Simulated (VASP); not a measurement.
# Na3Sb2 (R-3c) in VASP: notebook

Na3Sb2 is run at these levels: PBE; tasks: relaxation of cell and atoms, single point.

Everything below comes from runs of VASP 6.6.1. Logs are shortened: lines on timing, memory, paths and dates and some standing lists are left out, and cuts for length are marked.

### 1 The cell of the first run

The structure is trigonal, space group R-3c (No. 167). The conventional cell has a = 6.728 Å, b = 6.728 Å, c = 18.368 Å, α = 90.00°, β = 90.00°, γ = 120.00°. Na (site symmetry 2) has 4 Sb at 2.62 to 2.79 Å and 12 Na at 3.57 to 4.05 Å within 4.1 Å. Sb (site symmetry 3) has 6 Na at 2.62 to 2.79 Å within 3.5 Å.

### 2 Relaxation of cell and atoms, PBE

Contents of INCAR:

```
PREC     = Accurate       # precision mode
ENCUT    = 600            # plane-wave cutoff, eV
EDIFF    = 1E-6           # SCF threshold, eV
ISMEAR   = 0              # smearing method
SIGMA    = 0.1            # smearing width, eV
LREAL    = F              # projectors in reciprocal space
LASPH    = T              # aspherical terms in the spheres
NELM     = 80             # most SCF steps
ALGO     = Fast           # electronic algorithm
ISIF     = 3              # what is computed and relaxed
LWAVE    = F              # write WAVECAR
LCHARG   = F              # write CHGCAR
GGA      = PE             # functional
IBRION   = 2              # ionic algorithm
NSW      = 90             # ionic steps
EDIFFG   = -0.04          # ionic threshold
```

Contents of KPOINTS:

```
regular mesh
0
Gamma
  3 3 3
```

Contents of POSCAR:

```
Na3Sb2
1.0
    3.3639038426      1.9421507890      6.1228101529
   -3.3639038426      1.9421507890      6.1228101529
    0.0000000000     -3.8843015782      6.1228101529
Na Sb
6 4
Direct
    0.0562500000      0.4437500000      0.7500000000
    0.7500000000      0.0562500000      0.4437500000
    0.4437500000      0.7500000000      0.0562500000
    0.9437500000      0.5562500000      0.2500000000
    0.2500000000      0.9437500000      0.5562500000
    0.5562500000      0.2500000000      0.9437500000
    0.8521800000      0.8521800000      0.8521800000
    0.6478200000      0.6478200000      0.6478200000
    0.1478200000      0.1478200000      0.1478200000
    0.3521800000      0.3521800000      0.3521800000
```

Potentials or basis: VASP PAW PBE potentials, release 64 (Na_pv, Sb).

Command:

```
> cat potpaw_PBE.64/Na_pv/POTCAR potpaw_PBE.64/Sb/POTCAR > POTCAR
> mpirun -np 1 vasp_std > vasp.out
```

OUTCAR:

```text
PREC = Accurate
   ENCUT = 600
   EDIFF = 1E-6
   ISMEAR = 0
   LREAL = F
   LASPH = T
   NELM = 80
   ISIF = 3
   GGA = PE
   IBRION = 2
   NSW = 90
   EDIFFG = -0.04

 ion  position               nearest neighbor table
   1  0.056  0.444  0.750-   9 2.62  10 2.62   7 2.79   8 2.79
   2  0.750  0.056  0.444-  10 2.62   9 2.62   8 2.79   7 2.79
   3  0.444  0.750  0.056-   9 2.62  10 2.62   7 2.79   8 2.79
   4  0.944  0.556  0.250-   7 2.62   8 2.62   9 2.79  10 2.79
   5  0.250  0.944  0.556-   8 2.62   7 2.62  10 2.79   9 2.79
   6  0.556  0.250  0.944-   7 2.62   8 2.62   9 2.79  10 2.79
   7  0.852  0.852  0.852-   6 2.62   5 2.62   4 2.62   3 2.79   1 2.79   2 2.79   8 3.75
   8  0.648  0.648  0.648-   5 2.62   6 2.62   4 2.62   2 2.79   1 2.79   3 2.79   7 3.75
   9  0.148  0.148  0.148-   3 2.62   2 2.62   1 2.62   6 2.79   4 2.79   5 2.79  10 3.75
  10  0.352  0.352  0.352-   2 2.62   3 2.62   1 2.62   5 2.79   4 2.79   6 2.79   9 3.75

  LATTYP: Found a trigonal (rhomboedric) cell.
 ALAT       =     7.2509725498
 COS(alpha) =     0.5695481095

  Lattice vectors:

 A1 = (   3.3639038426,   1.9421507890,   6.1228101529)
 A2 = (  -3.3639038426,   1.9421507890,   6.1228101529)
 A3 = (   0.0000000000,  -3.8843015782,   6.1228101529)

Analysis of symmetry for initial positions (statically):
=====================================================================
 Subroutine PRICEL returns:
 Original cell was already a primitive cell.

 Routine SETGRP: Setting up the symmetry group for a
 trigonal (rhombohedral) supercell.

 Subroutine GETGRP returns: Found 12 space group operations
 (whereof  6 operations were pure point group operations)
 out of a pool of 12 trial point group operations.

The static configuration has the point symmetry S_6 .
 The point group associated with its full space group is D_3d.

Analysis of symmetry for dynamics (positions and initial velocities):
=====================================================================
 Subroutine PRICEL returns:
 Original cell was already a primitive cell.

 Routine SETGRP: Setting up the symmetry group for a
 trigonal (rhombohedral) supercell.

 Subroutine GETGRP returns: Found 12 space group operations
 (whereof  6 operations were pure point group operations)
 out of a pool of 12 trial point group operations.

The dynamic configuration has the point symmetry S_6 .
 The point group associated with its full space group is D_3d.

 Subroutine INISYM returns: Found 12 space group operations
 (whereof  6 operations are pure point group operations),
 and found     1 'primitive' translations

----------------------------------------------------------------------------------------

                                     Primitive cell

[... 88 lines left out ...]
   LREAL  =      F    real-space projection
   EDIFFG = -.4E-01   stopping-criterion for IOM
   NSW    =     90    number of steps for IOM
   IBRION =      2    ionic relax: 0-MD 1-quasi-New 2-CG
   NFREE  =      1    steps in history (QN), initial steepest desc. (CG)
   ISIF   =      3    stress and relaxation
   ISYM   =      2    0-nonsym 1-usesym 2-fastsym
   POTIM  = 0.5000    time-step for ionic-motion
   TEBEG  =    0.0;   TEEND  =   0.0 temperature during run
   PSTRESS=    0.0 pullay stress
   NELECT =      62.0000    total number of electrons
   NUPDOWN=      -1.0000    fix difference up-down
   EMIN   =  10.00;   EMAX   =-10.00  energy-range for DOS
   EFERMI =   0.00;   METHOD = LEGACY
   ISMEAR =     0;   SIGMA  =   0.10  broadening in eV -4-tet -1-fermi 0-gaus
   EFERMI_NEDOS =   21; number of points for ismear=-14 and -15
   IALGO  =     68    algorithm
   IMIX   =      4    mixing-type and parameters
     AMIX     =   0.40;   BMIX     =  1.00
     AMIX_MAG =   1.60;   BMIX_MAG =  1.00
  volume/ion in A,a.u.               =      24.00       161.97
  Fermi-wavevector in a.u.,A,eV,Ry     =   1.042628  1.970280 14.790516  1.087072
  Thomas-Fermi vector in A             =   2.177301
   LORBIT       =      0    0 simple, 1 ext, 2 COOP (PROOUT), +10 PAW based schemes
   GGA     = PE    functional components
   LHFCALC =     F    Hartree Fock is set to
   AEXX    =    0.0000 exact exchange contribution
   IVDW    =     0    specifies the selected vdW correction
   LEPSILON=     F    determine dielectric tensor
   LRPA    =     F    only Hartree local field effects (RPA)
 conjugate gradient relaxation of ions
 non-spin polarized calculation
 RMM-DIIS sequential band-by-band and
 Gauss-broadening in eV      SIGMA  =   0.10
  energy-cutoff  :      600.00
  volume of cell :      240.01
 maximum number of plane-waves:      8031
 NGX is ok and might be reduce to    60

--------------------------------------- Ionic step        1  -------------------------------------------

 number of electron      62.0000008 magnetization

 Free energy of the ion-electron system (eV)
  ---------------------------------------------------
  ext. energy  EPLUGINS =         0.00000000
  ---------------------------------------------------
  free energy    TOTEN  =       -19.20423899 eV

  energy without entropy =      -19.14243795  energy(sigma->0) =      -19.17333847

 E-fermi :   4.0091     XC(G=0):  -8.7900

 val. band max:        3.9998388597   @ k =  -0.3333   0.3333   0.0000
 cond. band min:       4.0166117051   @ k =   0.3333   0.3333   0.0000
 fundamental gap:      0.0167728455
 Fermi energy:         4.0091301843

 k-point     1 :       0.0000    0.0000    0.0000
  band No.  band energies     occupation
      1     -19.7413      2.00000
      2     -19.7245      2.00000
      3     -19.7245      2.00000
      4     -19.7061      2.00000
      5     -19.7060      2.00000
      6     -19.6959      2.00000
[... 354 lines left out ...]
  FREE ENERGIE OF THE ION-ELECTRON SYSTEM (eV)
  ---------------------------------------------------
  free  energy   TOTEN  =       -24.0450929838 eV

  energy  without entropy=      -23.9739465756  energy(sigma->0) =      -24.00951978

[... ionic steps 4 to 45 ...]

--------------------------------------- Ionic step       46  -------------------------------------------

 number of electron      61.9999992 magnetization

------------------------ aborting loop because EDIFF is reached ----------------------------------------
[... 83 lines left out ...]
--------------------------------------- Ionic step       48  -------------------------------------------

 number of electron      61.9999996 magnetization

 Free energy of the ion-electron system (eV)
  ---------------------------------------------------
  ext. energy  EPLUGINS =         0.00000000
  ---------------------------------------------------
  free energy    TOTEN  =       -27.30961261 eV

  energy without entropy =      -27.26639484  energy(sigma->0) =      -27.28800373

 E-fermi :   2.5030     XC(G=0):  -7.8429

 val. band max:        2.4691100317   @ k =   0.3333   0.0000   0.0000
 cond. band min:       2.5053644664   @ k =  -0.3333   0.3333   0.3333
 fundamental gap:      0.0362544347
 Fermi energy:         2.5030297941

 k-point     1 :       0.0000    0.0000    0.0000
  band No.  band energies     occupation
      1     -21.7002      2.00000
      2     -21.6999      2.00000
      3     -21.6999      2.00000
      4     -21.6972      2.00000
      5     -21.6972      2.00000
      6     -21.6867      2.00000
[... 266 lines left out ...]
  FREE ENERGIE OF THE ION-ELECTRON SYSTEM (eV)
  ---------------------------------------------------
  free  energy   TOTEN  =       -27.3096126130 eV

  energy  without entropy=      -27.2663948386  energy(sigma->0) =      -27.28800373

 reached required accuracy - stopping structural energy minimisation
```

OSZICAR:

```text
N       E                     dE             d eps       ncg     rms          rms(c)
DAV:   1     0.633554095474E+03    0.63355E+03   -0.31588E+04   444   0.186E+03
DAV:   2     0.402942910356E+02   -0.59326E+03   -0.58355E+03   444   0.479E+02
DAV:   3    -0.173613886515E+02   -0.57656E+02   -0.55902E+02   536   0.162E+02
[... 605 lines left out ...]
DAV:   1    -0.273095676815E+02   -0.25708E-03   -0.79442E-02   479   0.154E+00    0.796E-02
RMM:   2    -0.273096207174E+02   -0.53036E-04   -0.12738E-03   488   0.265E-01    0.508E-02
RMM:   3    -0.273096008245E+02    0.19893E-04   -0.41779E-04   461   0.187E-01    0.113E-02
RMM:   4    -0.273096127242E+02   -0.11900E-04   -0.18111E-04   618   0.965E-02    0.848E-03
RMM:   5    -0.273096126130E+02    0.11116E-06   -0.79821E-06   385   0.188E-02
  48 F= -.27309613E+02 E0= -.27288004E+02  d E =-.123609E-02
```

Run time: 42 min. Hardware: 1 thread of Intel Xeon 6975P-C (Granite Rapids), shared host; peak memory 0.54 GiB.

Results:

| Property | Result |
| --- | --- |
| Free energy | -27.3096 eV |
| Relaxed volume | 31.06 Å³/atom |
| Relaxed cell | a = 6.803 Å, b = 6.803 Å, c = 6.803 Å, α = 84.46°, β = 84.46°, γ = 84.46° |
| Space group after relaxing (to 0.1 Å) | R-3c (No. 167) |
| Pressure after relaxing | 0.0 GPa |
| Largest force after relaxing | 0.024 eV/Å |
| Band gap on the k mesh | zero (bands 31 and 32 overlap by 0.41 eV) |

Forces on the atoms (eV/Å):
```
Na  -0.005  0.000  0.000
Na   0.003 -0.004  0.000
Na   0.003  0.004  0.000
Na   0.005  0.000  0.000
Na  -0.003  0.004  0.000
Na  -0.003 -0.004  0.000
Sb   0.000  0.000 -0.024
Sb   0.000  0.000  0.024
Sb   0.000  0.000  0.024
Sb   0.000  0.000 -0.024
```

Final structure:
```yaml
crystal:
  lattice:
    - [4.57210, 2.63970, 4.28979]
    - [-4.57210, 2.63970, 4.28979]
    - [0.00000, -5.27941, 4.28979]
  atoms:
    - { symbol: Na, position: [0.07224, 0.42776, 0.75000] }
    - { symbol: Na, position: [0.75000, 0.07224, 0.42776] }
    - { symbol: Na, position: [0.42776, 0.75000, 0.07224] }
    - { symbol: Na, position: [0.92776, 0.57224, 0.25000] }
    - { symbol: Na, position: [0.25000, 0.92776, 0.57224] }
    - { symbol: Na, position: [0.57224, 0.25000, 0.92776] }
    - { symbol: Sb, position: [0.86346, 0.86346, 0.86346] }
    - { symbol: Sb, position: [0.63654, 0.63654, 0.63654] }
    - { symbol: Sb, position: [0.13654, 0.13654, 0.13654] }
    - { symbol: Sb, position: [0.36345, 0.36345, 0.36345] }
```

Caveat: the k points lie up to 0.31 Å⁻¹ apart in the final cell; the volume moved by over 15 % at a fixed basis, so the end points are rough; spin-orbit coupling is left out, which moves the levels of the heavy elements.

### 3 Single point, PBE

This run uses another cell than the first one, of 30.74 Å³/atom.

Contents of INCAR:

```
SYSTEM = Na3Sb2
PREC = Accurate ; ENCUT = 520
EDIFF = 1E-6 ; ISMEAR = 0
SIGMA = 0.1 ; LREAL = .False.
LASPH = .True. ; NELM = 100
ALGO = Fast ; ISIF = 2
LWAVE = .False. ; LCHARG = .True.
GGA = PE ; LELF = .True.
LVHAR = .True. ; NBANDS = 42
```

Contents of KPOINTS:

```
regular mesh
0
Gamma
  6 6 6
  0 0 0
```

Contents of POSCAR:

```
Na3Sb2
1.0
    4.5616634420      2.6336776162      4.2639119263
   -4.5616634420      2.6336776162      4.2639119263
    0.0000000000     -5.2673552324      4.2639119262
Na Sb
6 4
Direct
    0.0717845615      0.4282154385      0.7500000000
    0.7500000000      0.0717845615      0.4282154385
    0.4282154385      0.7500000000      0.0717845615
    0.9282154385      0.5717845615      0.2500000000
    0.2500000000      0.9282154385      0.5717845615
    0.5717845615      0.2500000000      0.9282154385
    0.8645636056      0.8645636056      0.8645636056
    0.6354363944      0.6354363944      0.6354363944
    0.1354363944      0.1354363944      0.1354363944
    0.3645636056      0.3645636056      0.3645636056
```

Potentials or basis: VASP PAW PBE potentials, release 64 (Na_pv, Sb).

Command:

```
> cat potpaw_PBE.64/Na_pv/POTCAR potpaw_PBE.64/Sb/POTCAR > POTCAR
> mpirun -np 1 vasp_std > vasp.out
```

OUTCAR:

```text
SYSTEM = Na3Sb2
   PREC = Accurate
   ENCUT = 520
   EDIFF = 1E-6
   ISMEAR = 0
   LREAL = .False.
   LASPH = .True.
   NELM = 100
   ISIF = 2
   GGA = PE

 ion  position               nearest neighbor table
   1  0.072  0.428  0.750-   9 3.17  10 3.17   7 3.28   8 3.28
   2  0.750  0.072  0.428-  10 3.17   9 3.17   7 3.28   8 3.28
   3  0.428  0.750  0.072-   9 3.17  10 3.17   8 3.28   7 3.28
   4  0.928  0.572  0.250-   7 3.17   8 3.17   9 3.28  10 3.28
   5  0.250  0.928  0.572-   8 3.17   7 3.17   9 3.28  10 3.28
   6  0.572  0.250  0.928-   7 3.17   8 3.17  10 3.28   9 3.28
[... 1307 lines left out ...]
  in kB        0.1342600      0.1342600      0.3522146     -0.0000000      0.0000000      0.0000000
  external PRESSURE =       0.2069115 kB  Pullay stress =       0.0000000 kB

 VOLUME and BASIS-vectors are now :
 -----------------------------------------------------------------------------
  energy-cutoff  :      520.00
  volume of cell :      307.36
      direct lattice vectors                 reciprocal lattice vectors
     4.561663442  2.633677616  4.263911926     0.109609138  0.063282866  0.078175473
    -4.561663442  2.633677616  4.263911926    -0.109609138  0.063282866  0.078175473
     0.000000000 -5.267355232  4.263911926     0.000000000 -0.126565731  0.078175473

 POSITION                                       TOTAL-FORCE (eV/Angst)
 -----------------------------------------------------------------------------------
     -1.62592     -2.63368      5.32989         0.002115     -0.000000     -0.000000
      3.09379     -0.09125      5.32989        -0.001058      0.001832      0.000000
     -1.46787      2.72492      5.32989        -0.001058     -0.001832     -0.000000
      1.62592      2.63368      7.46185        -0.002115     -0.000000     -0.000000
     -3.09379      0.09125      7.46185         0.001058     -0.001832     -0.000000
      1.46787     -2.72492      7.46185         0.001058      0.001832      0.000000
      0.00000      0.00000     11.05927        -0.000000     -0.000000      0.021581
      0.00000      0.00000      8.12833        -0.000000     -0.000000     -0.021581
      0.00000      0.00000      1.73247        -0.000000      0.000000     -0.021581
      0.00000      0.00000      4.66340        -0.000000     -0.000000      0.021581
 -----------------------------------------------------------------------------------
    total drift:                                0.000000     -0.000000      0.000000

  FREE ENERGIE OF THE ION-ELECTRON SYSTEM (eV)
  ---------------------------------------------------
  free  energy   TOTEN  =       -27.4800761610 eV

  energy  without entropy=      -27.4519923826  energy(sigma->0) =      -27.46603427
```

stdout:

```text
POSCAR found type information on POSCAR NaSb
 POSCAR found :  2 types and      10 ions
 scaLAPACK will be used
 LDA part: xc-table for (Slater+PW92), standard interpolation
 POSCAR, INCAR and KPOINTS ok, starting setup
 FFT: planning ... GRIDC
 FFT: planning ... GRID_SOFT
 FFT: planning ... GRID
 WAVECAR not read
 entering main loop
```

Wall time 3.7 min (1 thread of Intel Xeon 6975P-C (Granite Rapids), shared host); peak memory 0.52 GiB.

What came out:

- Free energy: -27.4801 eV
- Pressure: 0.0 GPa
- Largest force: 0.022 eV/Å
- Band gap on the k mesh: zero (bands 31 and 32 overlap by 0.91 eV)

Forces in eV/Å, atoms in the order of the input:
```
Na   0.002  0.000  0.000
Na  -0.001  0.002  0.000
Na  -0.001 -0.002  0.000
Na  -0.002  0.000  0.000
Na   0.001 -0.002  0.000
Na   0.001  0.002  0.000
Sb   0.000  0.000  0.022
Sb   0.000  0.000 -0.022
Sb   0.000  0.000 -0.022
Sb   0.000  0.000  0.022
```

Caveat: spin-orbit coupling is left out, which moves the levels of the heavy elements.

The gap in the log of VASP goes by the Fermi energy; the results here count the filled bands.